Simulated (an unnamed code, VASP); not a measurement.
## Two plane-wave programs on HfO2

File POSCAR:

```
HfO2
1.0
    0.0000000000      2.5291823175      2.5291823175
    2.5291823175      0.0000000000      2.5291823175
    2.5291823175      2.5291823175      0.0000000000
Hf O
1 2
Direct
    0.0000000000      0.0000000000      0.0000000000
    0.2500000000      0.2500000000      0.2500000000
    0.7500000000      0.7500000000      0.7500000000
```

INCAR.step1

```
SYSTEM = HfO2
  PREC = Accurate
  ENCUT = 520
  EDIFF = 1E-5
  ISMEAR = 0
  SIGMA = 0.01
  LREAL = .False.
  LASPH = .True.
  NELM = 80
  ALGO = Normal
  ISIF = 2
  LWAVE = .True.
  LCHARG = .False.
  NBANDS = 18
  GGA = PE
  KPAR = 2
```

INCAR.step2

```
SYSTEM = HfO2
  PREC = Accurate
  ENCUT = 520
  EDIFF = 1E-6
  ISMEAR = 0
  SIGMA = 0.01
  LREAL = .False.
  LASPH = .True.
  NELM = 80
  ALGO = Normal
  ISIF = 2
  LWAVE = .False.
  LCHARG = .False.
  GGA = PE
  LHFCALC = .True.
  HFSCREEN = 0.2079
  PRECFOCK = Normal
  NBANDS = 18
  ISTART = 1
  KPAR = 2
```

File KPOINTS:

```
Automatic mesh
0
Gamma
  6 6 6
  0 0 0
```

Input for the unnamed code:

```yaml
crystal:
  lattice:
    - [0.0, 2.5291823175, 2.5291823175]
    - [2.5291823175, 0.0, 2.5291823175]
    - [2.5291823175, 2.5291823175, 0.0]
  atoms:
    - { symbol: Hf, position: [0.0, 0.0, 0.0] }
    - { symbol: O, position: [0.25, 0.25, 0.25] }
    - { symbol: O, position: [0.75, 0.75, 0.75] }
kpoints:
  mp_grid: { grid: [6, 6, 6] }
  band_path:
    path:
      - [0.0, 0.0, 0.0]
      - [0.5, 0.0, 0.5]
      - [0.625, 0.25, 0.625]
      - [0.375, 0.375, 0.75]
      - [0.5, 0.5, 0.5]
      - [0.5, 0.25, 0.75]
      - [0.0, 0.5, 0.5]
    npoints: 1
hamiltonian:
  xc: hse06
scf:
  occupations: { method: fixed }
  n_extra_bands: 4
output:
  forces: true
  stress: true
  eigenvalues: true
```

Alike in both runs: task single point; functional HSE06; k mesh 6 × 6 × 6; no spin polarisation.

|  | VASP | unnamed code |
| --- | --- | --- |
| version | VASP 6.6.1 | unnamed code |
| potentials or method | VASP PAW PBE potentials, release 64 (Hf_pv, O) | plane waves, PAW |
| plane-wave cutoff (eV) | 520 | 420 |
| occupations | gaussian, width 0.01 eV | fixed |
| valence electrons in the cell | 22 | 38 |

```csv
,VASP,unnamed code,unnamed code less VASP
gap on the k mesh at the Fermi level (eV),5.36,5.41,+0.045
pressure (GPa),-5.3,-0.4,+4.92
```

One of these differences is far larger than is usual between the two programs; its cause wasn't traced. VASP's potentials hold 22 valence electrons a cell and the unnamed code's 38, so a difference there can come from the potentials and not from the codes. The unnamed code's warnings: stress exchange threshold loose, stress scf threshold loose.

Spin-orbit coupling is off throughout.

How long it took:

- unnamed code: 110 s of wall time on 2 threads of an Arm Neoverse N1, started by `dft run input.yaml --threads 2 --pin off --max-ram 2211MiB --backend cpu --events-out ev --progress --plain --runs-dir out`.

Each time is that of a single run on a host shared with other jobs, which can slow it. A run may also have computed things that aren't shown. The unnamed code was a development build.
